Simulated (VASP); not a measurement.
Wanted: the native input for a VASP 6.6.1 run.

```yaml
Task: relaxation of cell and atoms
Functional: PBE
Potentials_or_basis: VASP PAW PBE potentials, release 64 (K_sv, Y_sv)
Cutoff: 600 eV
k_mesh: 3 × 3 × 4
Occupations: gaussian, width 0.1 eV
Spin: no spin polarisation
Dipole_correction: no
Further_INCAR_settings: ALGO = Fast; EDIFF = 1e-06; IBRION = 2; EDIFFG = -0.04; NSW = 90; ISIF = 3
```

The structure of KY3 lies in POSCAR:

```
KY3
1.0
    6.9852757883      0.0000000000      0.0000000000
   -3.4926378941      6.0494262851      0.0000000000
    0.0000000000      0.0000000000      5.6067615945
K Y
2 6
Direct
    0.3333333333      0.6666666667      0.2500000000
    0.6666666667      0.3333333333      0.7500000000
    0.8330000000      0.6660000000      0.2500000000
    0.1670000000      0.8330000000      0.7500000000
    0.3340000000      0.1670000000      0.2500000000
    0.1670000000      0.3340000000      0.7500000000
    0.8330000000      0.1670000000      0.2500000000
    0.6660000000      0.8330000000      0.7500000000
```

The input as run:

INCAR

```
PREC = Accurate ; ENCUT = 600
EDIFF = 1E-6 ; ISMEAR = 0
SIGMA = 0.1 ; LREAL = F
LASPH = T ; NELM = 80
ALGO = Fast ; ISIF = 3
LWAVE = F ; LCHARG = F
GGA = PE ; IBRION = 2
NSW = 90 ; EDIFFG = -0.04
```

KPOINTS

```
Automatic mesh
0
Gamma
  3 3 4
```

Potentials or basis: VASP PAW PBE potentials, release 64 (K_sv, Y_sv).

Command:

```console
$ cat potpaw_PBE.64/K_sv/POTCAR potpaw_PBE.64/Y_sv/POTCAR > POTCAR
$ mpirun -np 1 vasp_std > vasp.out
```

Results of the run:

```yaml
Relaxed_volume: 38.73 Å³/atom
Relaxed_cell: a = 7.891 Å, b = 7.891 Å, c = 5.745 Å, α = 90.00°, β = 90.00°, γ = 120.00°
Space_group_after_relaxing_to_0.1_Å: P6_3/mmc (No. 194)
Energy_gained_by_relaxing: 180.0 meV/atom
Ionic_steps: 13
Pressure_after_relaxing: 0.0 GPa
Largest_force_after_relaxing: 0.026 eV/Å
Band_gap_on_the_k_mesh: zero (bands 42 and 43 overlap by 0.33 eV)
```

Caveat: the volume moved by over 15 % at a fixed basis, so the end points are rough.

It took 68 min on 1 thread of Intel(R) Xeon(R) 6975P-C (Granite Rapids) (shared host), peak memory 0.46 GiB.
